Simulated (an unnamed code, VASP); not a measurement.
BN in VASP and in the unnamed code

The input POSCAR:

```
BN
1.0
    2.5539396017      0.0000000000      0.0000000000
   -1.2769698009      2.2117765748      0.0000000000
    0.0000000000      0.0000000000      4.2268550000
B N
2 2
Direct
    0.6666666667      0.3333333333      0.9997240000
    0.3333333333      0.6666666667      0.4997240000
    0.7540105546      0.3972734970      0.6252760000
    0.3333333333      0.6666666667      0.1252760000
```

Contents of INCAR.step1:

```
PREC = Accurate
ENCUT = 520
ISMEAR = 0
SIGMA = 0.05
LREAL = False
LASPH = True
NELM = 80
NBANDS = 16
GGA = PE
ALGO = Normal
EDIFF = 1E-4
LWAVE = True
LCHARG = False
```

Contents of INCAR.step2:

```
PREC = Accurate
ENCUT = 520
EDIFF = 1E-6
ISMEAR = 0
SIGMA = 0.05
LREAL = False
LASPH = True
NELM = 80
ALGO = Normal
ISIF = 2
LWAVE = False
LCHARG = False
METAGGA = R2SCAN
LMIXTAU = True
NBANDS = 16
ISTART = 1
```

Contents of KPOINTS:

```
regular mesh
0
Gamma
  12 12 6
```

Input for the unnamed code:

```yaml
crystal:
  lattice:
    - [2.5539396017, 0.0, 0.0]
    - [-1.2769698009, 2.2117765748, 0.0]
    - [0.0, 0.0, 4.226855]
  atoms:
    - { symbol: B, position: [0.6666666667, 0.3333333333, 0.999724] }
    - { symbol: B, position: [0.3333333333, 0.6666666667, 0.499724] }
    - { symbol: "N", position: [0.7540105546, 0.397273497, 0.625276] }
    - { symbol: "N", position: [0.3333333333, 0.6666666667, 0.125276] }
basis:
  ecutwfc: 500
kpoints:
  mp_grid: { grid: [12, 12, 6] }
hamiltonian:
  xc: r2scan
scf:
  occupations: { method: gaussian, width: 0.05 }
output:
  forces: true
  stress: true
  eigenvalues: true
```

Alike in both runs: task single point; functional r2SCAN; k mesh 12 × 12 × 6; occupations gaussian, width 0.05 eV; no spin polarisation.

|  | VASP | unnamed code |
| --- | --- | --- |
| version | VASP 6.6.1 | unnamed code |
| potentials or method | VASP PAW PBE potentials, release 64 (B, N) | scalar-relativistic, plane waves, PAW |
| plane-wave cutoff (eV) | 520 | 500 |
| valence electrons in the cell | 16 | 16 |

VASP gave:

| Quantity | Value |
| --- | --- |
| gap on the k mesh at the Fermi level (eV) | 4.99 |
| least direct gap on the mesh (eV) | 7.94 |
| pressure (GPa) | 3.3 |
| traceless stress, the component that is largest in VASP (GPa) | 7.58 |
| rms of the force components (eV/Å) | 2.371 |

Question: What did the unnamed code give for the same quantities?

Answer: gap on the k mesh at the Fermi level (eV): 5.01; least direct gap on the mesh (eV): 7.94; pressure (GPa): 2.3; traceless stress, the component that is largest in VASP (GPa): 7.52; rms of the force components (eV/Å): 2.373.

VASP's potentials were made for PBE, not for r2SCAN. Atom by atom the forces differ by 0.006 eV/Å (rms over components).

How long it took:

|  | VASP | unnamed code |
| --- | --- | --- |
| wall time | not given | 49 s |
| run on | 1 core | 1 thread |
| processor | Intel Xeon 6975P-C (Granite Rapids) | Intel Xeon at 2.5 GHz (Skylake/Cascade Lake) |
| launch command | `mpirun -np 1 vasp_std > vasp.out` | `dft run input.yaml --threads 1 --pin off --max-ram 2560MiB --backend cpu --events-out ev --progress --plain --runs-dir out` |

Each time is that of a single run on a shared host, so it is rough. A run may also have computed things that aren't shown. The unnamed code was a development build.
